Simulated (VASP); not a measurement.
# P (Pm-3m) in VASP: a series of runs, part 2 of 2

VASP 6.6.1.

## (3) Single point, LDA, non-collinear spin, zero start, spin-orbit coupling

This run uses another cell than the first one, of 13.95 Å³/atom.

Input file INCAR:

```
PREC = Accurate ; ENCUT = 500
EDIFF = 1E-6 ; ISMEAR = -1
SIGMA = 0.1 ; LREAL = F
LASPH = T ; NELM = 200
ALGO = Normal ; ISIF = 2
LWAVE = F ; LCHARG = F
MAGMOM = 0 0 0 ; LORBIT = 11
LSORBIT = T ; GGA_COMPAT = F
LORBMOM = T ; GGA = CA
NBANDS = 16
```

Input file KPOINTS:

```
regular mesh
0
Gamma
  13 13 13
```

Input file POSCAR:

```
P
1.0
    2.4074569598      0.0000000000      0.0000000000
    0.0000000000      2.4074569598      0.0000000000
    0.0000000000      0.0000000000      2.4074569598
P
1
Direct
    0.0000000000      0.0000000000      0.0000000000
```

Potentials or basis: VASP PAW LDA potentials, release 64 (P).

On the command line:

```console
cat potpaw_LDA.64/P/POTCAR > POTCAR
mpirun -np 1 vasp_ncl > vasp.out
```

OUTCAR:

```text
PREC = Accurate
   ENCUT = 500
   EDIFF = 1E-6
   ISMEAR = -1
   LREAL = F
   LASPH = T
   NELM = 200
   ISIF = 2
   LORBIT = 11
   LSORBIT = T
   GGA = CA

 ion  position               nearest neighbor table
   1  0.000  0.000  0.000-

  LATTYP: Found a simple cubic cell.
 ALAT       =     2.4074569598

  Lattice vectors:

 A1 = (   2.4074569598,   0.0000000000,   0.0000000000)
 A2 = (   0.0000000000,   2.4074569598,   0.0000000000)
 A3 = (   0.0000000000,   0.0000000000,   2.4074569598)

Analysis of symmetry for initial positions (statically):
=====================================================================
 Subroutine PRICEL returns:
 Original cell was already a primitive cell.

 Routine SETGRP: Setting up the symmetry group for a
 simple cubic supercell.

 Subroutine GETGRP returns: Found 48 space group operations
 (whereof 48 operations were pure point group operations)
 out of a pool of 48 trial point group operations.

The static configuration has the point symmetry O_h .

Analysis of symmetry for dynamics (positions and initial velocities):
=====================================================================
 Subroutine PRICEL returns:
 Original cell was already a primitive cell.

 Routine SETGRP: Setting up the symmetry group for a
 simple cubic supercell.

 Subroutine GETGRP returns: Found 48 space group operations
 (whereof 48 operations were pure point group operations)
 out of a pool of 48 trial point group operations.

The dynamic configuration has the point symmetry O_h .

Analysis of structural, dynamic, and magnetic symmetry:
=====================================================================
 Subroutine PRICEL returns:
 Original cell was already a primitive cell.

 Routine SETGRP: Setting up the symmetry group for a
 simple cubic supercell.

 Subroutine GETGRP returns: Found 48 space group operations
 (whereof 48 operations were pure point group operations)
 out of a pool of 48 trial point group operations.

The overall configuration has the point symmetry O_h .

 Subroutine INISYM returns: Found 48 space group operations
 (whereof 48 operations are pure point group operations),
 and found     1 'primitive' translations

----------------------------------------------------------------------------------------

                                     Primitive cell

  volume of cell :      13.9533

  direct lattice vectors                    reciprocal lattice vectors
     2.407456960  0.000000000  0.000000000     0.415376066  0.000000000  0.000000000
     0.000000000  2.407456960  0.000000000     0.000000000  0.415376066  0.000000000
     0.000000000  0.000000000  2.407456960     0.000000000  0.000000000  0.415376066

  length of vectors
     2.407456960  2.407456960  2.407456960     0.415376066  0.415376066  0.415376066

  position of ions in fractional coordinates (direct lattice)
     0.000000000  0.000000000  0.000000000

  ion indices of the primitive-cell ions
   primitive index   ion index
                 1           1

----------------------------------------------------------------------------------------

 KPOINTS: regular mesh

Automatic generation of k-mesh.
[... 92 lines left out ...]
   LHFCALC =     F    Hartree Fock is set to
   AEXX    =    0.0000 exact exchange contribution
   IVDW    =     0    specifies the selected vdW correction
   LEPSILON=     F    determine dielectric tensor
   LRPA    =     F    only Hartree local field effects (RPA)
  energy-cutoff  :      500.00
  volume of cell :       13.95
 maximum number of plane-waves:       730
 NGX is ok and might be reduce to    18

 number of electron       4.9999998 magnetization       0.0000000      0.0000000     -0.0000000

 number of electron       4.9999998 magnetization       0.0000000      0.0000000      0.0000000

 number of electron       4.9999998 magnetization      -0.0000000     -0.0000000     -0.0000000

 Free energy of the ion-electron system (eV)
  ---------------------------------------------------
  ext. energy  EPLUGINS =         0.00000000
  ---------------------------------------------------
  free energy    TOTEN  =        -6.05712761 eV

  energy without entropy =       -6.04870362  energy(sigma->0) =       -6.05291561

 E-fermi :  10.3050     XC(G=0): -11.5747

 val. band max:       10.2225669870   @ k =   0.1538   0.1538   0.0000
 cond. band min:      10.3315021418   @ k =   0.1538   0.0000   0.0000
 fundamental gap:      0.1089351548
 Fermi energy:        10.3049934393

 k-point     1 :       0.0000    0.0000    0.0000
  band No.  band energies     occupation
      1      -6.6870      1.00000
      2      -6.6870      1.00000
      3      15.3315      0.00000
      4      15.3315      0.00000
      5      15.4292      0.00000
      6      15.4292      0.00000
[... 433 lines left out ...]
      3       4.8729      1.00000
      4       4.8729      1.00000
      5       8.2169      1.00000
      6       8.2169      1.00000
[... 8 lines left out ...]
     15      29.6230      0.00000
     16      29.6230      0.00000

 [... further k-points ...]

------------------------ aborting loop because EDIFF is reached ----------------------------------------

  FORCE on cell =-STRESS in cart. coord.  units (eV):
  Direction    XX          YY          ZZ          XY          YZ          ZX
  --------------------------------------------------------------------------------------
  -------------------------------------------------------------------------------------
  Total        0.0783709      0.0783709      0.0783709     -0.0000000      0.0000000      0.0000000
  in kB        8.9989027      8.9989027      8.9989027     -0.0000000      0.0000000      0.0000000
  external PRESSURE =       8.9989027 kB  Pullay stress =       0.0000000 kB

 VOLUME and BASIS-vectors are now :
 -----------------------------------------------------------------------------
  energy-cutoff  :      500.00
  volume of cell :       13.95
      direct lattice vectors                 reciprocal lattice vectors
     2.407456960  0.000000000  0.000000000     0.415376066  0.000000000  0.000000000
     0.000000000  2.407456960  0.000000000     0.000000000  0.415376066  0.000000000
     0.000000000  0.000000000  2.407456960     0.000000000  0.000000000  0.415376066

 POSITION                                       TOTAL-FORCE (eV/Angst)
 -----------------------------------------------------------------------------------
      0.00000      0.00000      0.00000         0.000000      0.000000      0.000000
 -----------------------------------------------------------------------------------
    total drift:                                0.000000      0.000000      0.000000

  FREE ENERGIE OF THE ION-ELECTRON SYSTEM (eV)
  ---------------------------------------------------
  free  energy   TOTEN  =        -6.0571276055 eV

  energy  without entropy=       -6.0487036244  energy(sigma->0) =       -6.05291561

 orbital moment (x)

 # of ion     p       tot
 --------------------------------
  1         0.000   0.000
 --------------------------------
            0.000   0.000

 orbital moment (y)

 # of ion     p       tot
 --------------------------------
  1        -0.000  -0.000
 --------------------------------
           -0.000  -0.000

 orbital moment (z)

 # of ion     p       tot
 --------------------------------
  1         0.000   0.000
 --------------------------------
            0.000   0.000

 Spin-Orbit-Coupling matrix elements

 Ion:    1  E_soc:     -0.0008475
 l=   1
     0.0000000    -0.0001412    -0.0001412
    -0.0001412     0.0000000    -0.0001412
    -0.0001412    -0.0001412     0.0000000
 l=   2
     0.0000000     0.0000000     0.0000000     0.0000000     0.0000000
     0.0000000     0.0000000     0.0000000     0.0000000     0.0000000
     0.0000000     0.0000000     0.0000000     0.0000000     0.0000000
     0.0000000     0.0000000     0.0000000     0.0000000     0.0000000
     0.0000000     0.0000000     0.0000000     0.0000000     0.0000000
 l=   3
     0.0000000     0.0000000     0.0000000     0.0000000     0.0000000     0.0000000     0.0000000
     0.0000000     0.0000000     0.0000000     0.0000000     0.0000000     0.0000000     0.0000000
     0.0000000     0.0000000     0.0000000     0.0000000     0.0000000     0.0000000     0.0000000
     0.0000000     0.0000000     0.0000000     0.0000000     0.0000000     0.0000000     0.0000000
     0.0000000     0.0000000     0.0000000     0.0000000     0.0000000     0.0000000     0.0000000
     0.0000000     0.0000000     0.0000000     0.0000000     0.0000000     0.0000000     0.0000000
     0.0000000     0.0000000     0.0000000     0.0000000     0.0000000     0.0000000     0.0000000

 total charge

# of ion       s       p       d       tot
------------------------------------------
    1        1.074   1.359   0.000   2.432

 magnetization (x)

# of ion       s       p       d       tot
------------------------------------------
    1       -0.000  -0.000   0.000  -0.000

 magnetization (y)

# of ion       s       p       d       tot
------------------------------------------
    1       -0.000  -0.000   0.000  -0.000

 magnetization (z)

# of ion       s       p       d       tot
------------------------------------------
    1       -0.000  -0.000   0.000  -0.000
```

OSZICAR:

```text
N       E                     dE             d eps       ncg     rms          rms(c)
DAV:   1     0.688490252576E+01    0.68849E+01   -0.21238E+03  2688   0.515E+02
DAV:   2    -0.567739880064E+01   -0.12562E+02   -0.11768E+02  3704   0.979E+01
DAV:   3    -0.607172290192E+01   -0.39432E+00   -0.39309E+00  3464   0.138E+01
DAV:   4    -0.607314129278E+01   -0.14184E-02   -0.14183E-02  3192   0.104E+00
DAV:   5    -0.607314847947E+01   -0.71867E-05   -0.71854E-05  3400   0.698E-02    0.512E+00
DAV:   6    -0.606315654083E+01    0.99919E-02   -0.10293E-03  3176   0.231E-01    0.303E+00
DAV:   7    -0.605711607905E+01    0.60405E-02   -0.23460E-03  3168   0.363E-01    0.149E-01
DAV:   8    -0.605712345109E+01   -0.73720E-05   -0.53406E-05  3440   0.622E-02    0.662E-02
DAV:   9    -0.605712762024E+01   -0.41691E-05   -0.65234E-06  2976   0.189E-02    0.339E-03
DAV:  10    -0.605712760548E+01    0.14756E-07   -0.12946E-07  2240   0.278E-03
   1 F= -.60571276E+01 E0= -.60529156E+01  d E =-.842398E-02  mag=     0.0000     0.0000     0.0000
```

stdout:

```text
POSCAR found type information on POSCAR P
 POSCAR found :  1 types and       1 ions
 scaLAPACK will be used
 LDA part: xc-table for (Slater(with rela. corr.)+CA(PZ))
 , standard interpolation
 POSCAR, INCAR and KPOINTS ok, starting setup
 FFT: planning ... GRIDC
 FFT: planning ... GRID_SOFT
 FFT: planning ... GRID
 WAVECAR not read
 entering main loop
```

Wall time 38 s (1 thread of Intel Xeon 8259CL, shared host); peak memory 0.14 GiB.

What came out:

- Free energy: -6.0571 eV
- Pressure: 0.9 GPa
- Net moment: 0.00 μB per cell
- Valence electrons inside the program's atomic spheres: P 2.43

Moments on the atoms (μB; x, y, z):
```
P   0.00 0.00 0.00
```
